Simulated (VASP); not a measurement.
# ZrAl3Si3 (Pm-3m) in VASP: further runs

ZrAl3Si3 is run at these levels: PBE, r2SCAN; tasks: relaxation of cell and atoms, single point.

All numbers are computed with VASP 6.6.1; they aren't measurements. Logs are shortened: lines on timing, memory, paths and dates and some standing lists are left out, and cuts for length are marked.

## 1. The cell of the first run

It takes space group Pm-3m (No. 221, cubic). Conventional cell: a = 5.257 Å, b = 5.257 Å, c = 5.257 Å, α = 90.00°, β = 90.00°, γ = 90.00°. Zr (site symmetry m-3m) has 6 Si at 2.63 Å within 3.5 Å. Al (site symmetry 4/mmm) has 4 Si at 2.63 Å within 3.5 Å. Si (site symmetry 4/mmm) has 2 Zr at 2.63 Å and 4 Al at 2.63 Å within 3.5 Å.

## 2. Relaxation of cell and atoms, PBE

File INCAR:

```
PREC     = Accurate       # precision mode
ENCUT    = 500            # plane-wave cutoff, eV
EDIFF    = 1E-7           # SCF threshold, eV
ISMEAR   = 0              # smearing method
SIGMA    = 0.1            # smearing width, eV
LREAL    = F              # projectors in reciprocal space
LASPH    = T              # aspherical terms in the spheres
NELM     = 120            # most SCF steps
ALGO     = Normal         # electronic algorithm
ISIF     = 3              # what is computed and relaxed
LWAVE    = F              # write WAVECAR
LCHARG   = F              # write CHGCAR
GGA      = PE             # functional
IBRION   = 2              # ionic algorithm
NSW      = 100            # ionic steps
EDIFFG   = -0.01          # ionic threshold
GGA_COMPAT= F            
NELMIN   = 4
```

File KPOINTS:

```
Automatic mesh
0
Gamma
  8 8 8
```

File POSCAR:

```
ZrAl3Si3
1.0
    5.2574854485      0.0000000000      0.0000000000
    0.0000000000      5.2574854485      0.0000000000
    0.0000000000      0.0000000000      5.2574854485
Zr Al Si
1 3 3
Direct
    0.0000000000      0.0000000000      0.0000000000
    0.0000000000      0.5000000000      0.5000000000
    0.5000000000      0.0000000000      0.5000000000
    0.5000000000      0.5000000000      0.0000000000
    0.5000000000      0.0000000000      0.0000000000
    0.0000000000      0.5000000000      0.0000000000
    0.0000000000      0.0000000000      0.5000000000
```

Potentials or basis: VASP PAW PBE potentials, release 64 (Zr_sv, Al, Si).

Command:

```bash
> cat potpaw_PBE.64/Zr_sv/POTCAR potpaw_PBE.64/Al/POTCAR potpaw_PBE.64/Si/POTCAR > POTCAR
> mpirun -np 1 vasp_std > vasp.out
```

OUTCAR:

```text
PREC = Accurate
   ENCUT = 500
   EDIFF = 1E-7
   ISMEAR = 0
   LREAL = F
   LASPH = T
   NELM = 120
   ISIF = 3
   GGA = PE
   IBRION = 2
   NSW = 100
   EDIFFG = -0.01
   NELMIN = 4

 ion  position               nearest neighbor table
   1  0.000  0.000  0.000-   5 2.63   6 2.63   7 2.63   7 2.63   6 2.63   5 2.63
   2  0.000  0.500  0.500-   6 2.63   7 2.63   6 2.63   7 2.63
   3  0.500  0.000  0.500-   5 2.63   7 2.63   5 2.63   7 2.63
   4  0.500  0.500  0.000-   5 2.63   6 2.63   5 2.63   6 2.63
   5  0.500  0.000  0.000-   1 2.63   3 2.63   4 2.63   3 2.63   4 2.63   1 2.63
   6  0.000  0.500  0.000-   1 2.63   2 2.63   4 2.63   2 2.63   1 2.63   4 2.63
   7  0.000  0.000  0.500-   1 2.63   2 2.63   3 2.63   1 2.63   2 2.63   3 2.63

  LATTYP: Found a simple cubic cell.
 ALAT       =     5.2574854485

  Lattice vectors:

 A1 = (   5.2574854485,   0.0000000000,   0.0000000000)
 A2 = (   0.0000000000,   5.2574854485,   0.0000000000)
 A3 = (   0.0000000000,   0.0000000000,   5.2574854485)

Analysis of symmetry for initial positions (statically):
=====================================================================
 Subroutine PRICEL returns:
 Original cell was already a primitive cell.

 Routine SETGRP: Setting up the symmetry group for a
 simple cubic supercell.

 Subroutine GETGRP returns: Found 48 space group operations
 (whereof 48 operations were pure point group operations)
 out of a pool of 48 trial point group operations.

The static configuration has the point symmetry O_h .

Analysis of symmetry for dynamics (positions and initial velocities):
=====================================================================
 Subroutine PRICEL returns:
 Original cell was already a primitive cell.

 Routine SETGRP: Setting up the symmetry group for a
 simple cubic supercell.

 Subroutine GETGRP returns: Found 48 space group operations
 (whereof 48 operations were pure point group operations)
 out of a pool of 48 trial point group operations.

The dynamic configuration has the point symmetry O_h .

 Subroutine INISYM returns: Found 48 space group operations
 (whereof 48 operations are pure point group operations),
 and found     1 'primitive' translations

----------------------------------------------------------------------------------------

                                     Primitive cell

  volume of cell :     145.3230

  direct lattice vectors                    reciprocal lattice vectors
     5.257485448  0.000000000  0.000000000     0.190204996  0.000000000  0.000000000
     0.000000000  5.257485448  0.000000000     0.000000000  0.190204996  0.000000000
     0.000000000  0.000000000  5.257485448     0.000000000  0.000000000  0.190204996

  length of vectors
     5.257485448  5.257485448  5.257485448     0.190204996  0.190204996  0.190204996

  position of ions in fractional coordinates (direct lattice)
     0.000000000  0.000000000  0.000000000
     0.000000000  0.500000000  0.500000000
     0.500000000  0.000000000  0.500000000
     0.500000000  0.500000000  0.000000000
     0.500000000  0.000000000  0.000000000
     0.000000000  0.500000000  0.000000000
     0.000000000  0.000000000  0.500000000

  ion indices of the primitive-cell ions
   primitive index   ion index
                 1           1
                 2           2
                 3           3
                 4           4
                 5           5
                 6           6
                 7           7

----------------------------------------------------------------------------------------

 KPOINTS: Automatic mesh

Automatic generation of k-mesh.
 Grid dimensions read from file:
 generate k-points for:    8    8    8

 Generating k-lattice:

  Cartesian coordinates                     Fractional coordinates (reciprocal lattice)
     0.023775625  0.000000000  0.000000000     0.125000000  0.000000000  0.000000000
     0.000000000  0.023775625  0.000000000     0.000000000  0.125000000  0.000000000
     0.000000000  0.000000000  0.023775625     0.000000000  0.000000000  0.125000000

  Length of vectors
     0.023775625  0.023775625  0.023775625

  Shift w.r.t. Gamma in fractional coordinates (k-lattice)
     0.000000000  0.000000000  0.000000000

 Subroutine IBZKPT returns following result:
 ===========================================

 Found     35 irreducible k-points:

 Following reciprocal coordinates:
            Coordinates               Weight
  0.000000  0.000000  0.000000      1.000000
  0.125000  0.000000  0.000000      6.000000
  0.250000  0.000000  0.000000      6.000000
  0.375000  0.000000  0.000000      6.000000
  0.500000  0.000000  0.000000      3.000000
  0.125000  0.125000  0.000000     12.000000
[... 16 lines left out ...]
  0.375000  0.375000  0.125000     24.000000
  0.500000  0.375000  0.125000     24.000000
 [... further k-points ...]
   k-points           NKPTS =     35   k-points in BZ     NKDIM =     35   number of bands    NBANDS=     20
   number of dos      NEDOS =    301   number of ions     NIONS =      7
   total plane-waves  NPLWV =  64000
   dimension x,y,z NGX =    40 NGY =   40 NGZ =   40
   dimension x,y,z NGXF=    80 NGYF=   80 NGZF=   80
   ions per type =               1   3   3
   NGX,Y,Z   is equivalent  to a cutoff of  12.65, 12.65, 12.65 a.u.
   NGXF,Y,Z  is equivalent  to a cutoff of  25.30, 25.30, 25.30 a.u.
 SYSTEM =  unknown system
   PREC   = accura    normal or accurate (medium, high low for compatibility)
   ISTART =      0    job   : 0-new  1-cont  2-samecut
   ICHARG =      2    charge: 1-file 2-atom 10-const
   ISPIN  =      1    spin polarized calculation?
   LNONCOLLINEAR =      F non collinear calculations
   LSORBIT =      F    spin-orbit coupling
   LASPH  =      T    aspherical Exc in radial PAW
   ENCUT  =  500.0 eV  36.75 Ry    6.06 a.u.   9.59  9.59  9.59*2*pi/ulx,y,z
   NELM   =    120;   NELMIN=  4; NELMDL= -5     # of ELM steps
   EDIFF  = 0.1E-06   stopping-criterion for ELM
   LREAL  =      F    real-space projection
   EDIFFG = -.1E-01   stopping-criterion for IOM
   NSW    =    100    number of steps for IOM
   IBRION =      2    ionic relax: 0-MD 1-quasi-New 2-CG
   NFREE  =      1    steps in history (QN), initial steepest desc. (CG)
   ISIF   =      3    stress and relaxation
   ISYM   =      2    0-nonsym 1-usesym 2-fastsym
   POTIM  = 0.5000    time-step for ionic-motion
   TEBEG  =    0.0;   TEEND  =   0.0 temperature during run
   PSTRESS=    0.0 pullay stress
   NELECT =      33.0000    total number of electrons
   NUPDOWN=      -1.0000    fix difference up-down
   EMIN   =  10.00;   EMAX   =-10.00  energy-range for DOS
   EFERMI =   0.00;   METHOD = LEGACY
   ISMEAR =     0;   SIGMA  =   0.10  broadening in eV -4-tet -1-fermi 0-gaus
   EFERMI_NEDOS =   21; number of points for ismear=-14 and -15
   IALGO  =     38    algorithm
   IMIX   =      4    mixing-type and parameters
     AMIX     =   0.40;   BMIX     =  1.00
     AMIX_MAG =   1.60;   BMIX_MAG =  1.00
  volume/ion in A,a.u.               =      20.76       140.10
  Fermi-wavevector in a.u.,A,eV,Ry     =   0.998776  1.887413 13.572537  0.997553
  Thomas-Fermi vector in A             =   2.131022
   LORBIT       =      0    0 simple, 1 ext, 2 COOP (PROOUT), +10 PAW based schemes
   GGA     = PE    functional components
   LHFCALC =     F    Hartree Fock is set to
   AEXX    =    0.0000 exact exchange contribution
   IVDW    =     0    specifies the selected vdW correction
   LEPSILON=     F    determine dielectric tensor
   LRPA    =     F    only Hartree local field effects (RPA)
 conjugate gradient relaxation of ions
 non-spin polarized calculation
 Gauss-broadening in eV      SIGMA  =   0.10
  energy-cutoff  :      500.00
  volume of cell :      145.32
 maximum number of plane-waves:      3747
 NGX is ok and might be reduce to    40
   NGX = 19   NGY = 19   NGZ = 19

--------------------------------------- Ionic step        1  -------------------------------------------

 number of electron      33.0000000 magnetization

 Free energy of the ion-electron system (eV)
  ---------------------------------------------------
  ext. energy  EPLUGINS =         0.00000000
  ---------------------------------------------------
  free energy    TOTEN  =       -33.67034007 eV

  energy without entropy =      -33.64723274  energy(sigma->0) =      -33.65878640

------------------------ aborting loop because EDIFF is reached ----------------------------------------

  FORCE on cell =-STRESS in cart. coord.  units (eV):
  Direction    XX          YY          ZZ          XY          YZ          ZX
  --------------------------------------------------------------------------------------
  -------------------------------------------------------------------------------------
  Total        0.4081610      0.4081610      0.4081610     -0.0000000      0.0000000      0.0000000
  in kB        4.4999522      4.4999522      4.4999522     -0.0000000      0.0000000      0.0000000
  external PRESSURE =       4.4999522 kB  Pullay stress =       0.0000000 kB
[... 67 lines left out ...]
  energy  without entropy=      -33.6474743114  energy(sigma->0) =      -33.65954450

--------------------------------------- Ionic step        3  -------------------------------------------

 number of electron      33.0000001 magnetization

 Free energy of the ion-electron system (eV)
  ---------------------------------------------------
  ext. energy  EPLUGINS =         0.00000000
  ---------------------------------------------------
  free energy    TOTEN  =       -33.67170058 eV

  energy without entropy =      -33.64777460  energy(sigma->0) =      -33.65973759

 E-fermi :   6.2510     XC(G=0):  -9.6611

 val. band max:        6.2097070384   @ k =   0.1250   0.0000   0.0000
 cond. band min:       6.2590950360   @ k =   0.3750   0.1250   0.1250
 fundamental gap:      0.0493879976
 Fermi energy:         6.2509874850

 k-point     1 :       0.0000    0.0000    0.0000
  band No.  band energies     occupation
      1     -42.4972      2.00000
      2     -20.6218      2.00000
      3     -20.6218      2.00000
      4     -20.6218      2.00000
      5      -4.2020      2.00000
      6      -1.4666      2.00000
[... 12 lines left out ...]
     19       6.0066      1.99945
[... 513 lines left out ...]
      4     -20.6225      2.00000
      5      -2.5336      2.00000
      6      -2.1834      2.00000
[... 12 lines left out ...]
     19       7.7232      0.00000
     20       7.8451      0.00000

 [... further k-points ...]

------------------------ aborting loop because EDIFF is reached ----------------------------------------

  FORCE on cell =-STRESS in cart. coord.  units (eV):
  Direction    XX          YY          ZZ          XY          YZ          ZX
  --------------------------------------------------------------------------------------
  -------------------------------------------------------------------------------------
  Total        0.0015046      0.0015046      0.0015046      0.0000000      0.0000000     -0.0000000
  in kB        0.0164769      0.0164769      0.0164769      0.0000000      0.0000000     -0.0000000
  external PRESSURE =       0.0164769 kB  Pullay stress =       0.0000000 kB
[... 22 lines left out ...]
  FREE ENERGIE OF THE ION-ELECTRON SYSTEM (eV)
  ---------------------------------------------------
  free  energy   TOTEN  =       -33.6717005827 eV

  energy  without entropy=      -33.6477745958  energy(sigma->0) =      -33.65973759

 reached required accuracy - stopping structural energy minimisation
```

Run time: 4.6 min. Hardware: 1 thread of Intel Xeon Platinum 8259CL at 2.50GHz (Skylake/Cascade Lake), shared host; peak memory 0.31 GiB.

Results:

- Free energy: -33.6717 eV
- Relaxed volume: 20.90 Å³/atom
- Relaxed cell: a = 5.269 Å, b = 5.269 Å, c = 5.269 Å, α = 90.00°, β = 90.00°, γ = 90.00°
- Space group after relaxing (to 0.1 Å): Pm-3m (No. 221)
- Energy gained by relaxing: 0.2 meV/atom
- Ionic steps: 3
- Pressure after relaxing: 0.0 GPa
- Band gap on the k mesh: zero (an odd number of electrons rules out a gap without spin polarisation)

Step by step:
| step | energy change (eV) | largest force (eV/Å) | pressure (GPa) | volume (Å³) |
| --- | --- | --- | --- | --- |
| 1 | 0.0000 | 0.0000 | 0.45 | 145.32 |
| 2 | -0.0013 | 0.0000 | -0.11 | 146.55 |
| 3 | -0.0014 | 0.0000 | 0.00 | 146.30 |

Final structure:
```
Zr Al Si
1.0
     5.26928    0.00000    0.00000
     0.00000    5.26928    0.00000
     0.00000    0.00000    5.26928
Zr Al Si
1 3 3
Direct
  0.00000 0.00000 0.00000
  0.00000 0.50000 0.50000
  0.50000 0.00000 0.50000
  0.50000 0.50000 0.00000
  0.50000 0.00000 0.00000
  0.00000 0.50000 0.00000
  0.00000 0.00000 0.50000
```

Caveat: an odd number of electrons without spin polarisation forces a metal; a magnetic or distorted state may lie lower.

(Continued in part 2 of 2.)

The gap in the log of VASP goes by the Fermi energy; the results here count the filled bands.